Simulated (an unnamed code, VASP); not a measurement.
Two plane-wave programs on SnTe

INCAR

```
PREC = Accurate
ENCUT = 520
EDIFF = 1E-6
ISMEAR = 0
SIGMA = 0.15
LREAL = False
LASPH = True
NELM = 60
ALGO = Normal
ISIF = 2
LWAVE = False
LCHARG = False
GGA = CA
NBANDS = 17
```

KPOINTS

```
regular mesh
0
Gamma
  12 12 12
```

Contents of POSCAR:

```
SnTe
1.0
    4.0511262500      0.0000000000      0.0000000000
    0.0000000000      3.9047000000      0.0000000000
    0.0000000000      0.0000000000      3.9047000000
Sn Te
1 1
Direct
    0.0000000000      0.0000000000      0.0000000000
    0.5000000000      0.5000000000      0.5000000000
```

Input for the unnamed code:

```yaml
crystal:
  lattice:
    - [4.05112625, 0.0, 0.0]
    - [0.0, 3.9047, 0.0]
    - [0.0, 0.0, 3.9047]
  atoms:
    - { symbol: Sn, position: [0.0, 0.0, 0.0] }
    - { symbol: Te, position: [0.5, 0.5, 0.5] }
basis:
  ecutwfc: 420
kpoints:
  mp_grid: { grid: [12, 12, 12] }
hamiltonian:
  xc: lda
scf:
  occupations: { method: gaussian, width: 0.15 }
output:
  forces: true
  stress: true
  eigenvalues: true
```

Change from the starting cell: strain +0.0375 x Voigt [1, 0, 0, 0, 0, 0], atoms carried along.

Alike in both runs: task single point; functional LDA; k mesh 12 × 12 × 12; occupations gaussian, width 0.15 eV; no spin polarisation.

|  | VASP | unnamed code |
| --- | --- | --- |
| version | VASP 6.6.1 | unnamed code |
| potentials or method | VASP PAW LDA potentials, release 64 (Sn_d, Te) | scalar-relativistic, plane waves, PAW |
| plane-wave cutoff (eV) | 520 | 420 |
| valence electrons in the cell | 20 | 30 |

The unnamed code gave:

```
gap on the k mesh at the Fermi level (eV)                     : none
pressure (GPa)                                                : -5.3
traceless stress, the component that is largest in VASP (GPa) : -0.74
```

What did VASP give for the same quantities?

gap on the k mesh at the Fermi level (eV): none; pressure (GPa): -5.3; traceless stress, the component that is largest in VASP (GPa): -0.75.

LDA's correlation is that of Perdew and Zunger in VASP and of Perdew and Wang (1992) in the unnamed code. A gap of «none» marks a metal or a gap that the smearing closes. VASP's potentials hold 20 valence electrons a cell and the unnamed code's 30, so a difference there can come from the potentials and not from the codes.

Spin-orbit coupling is off throughout.
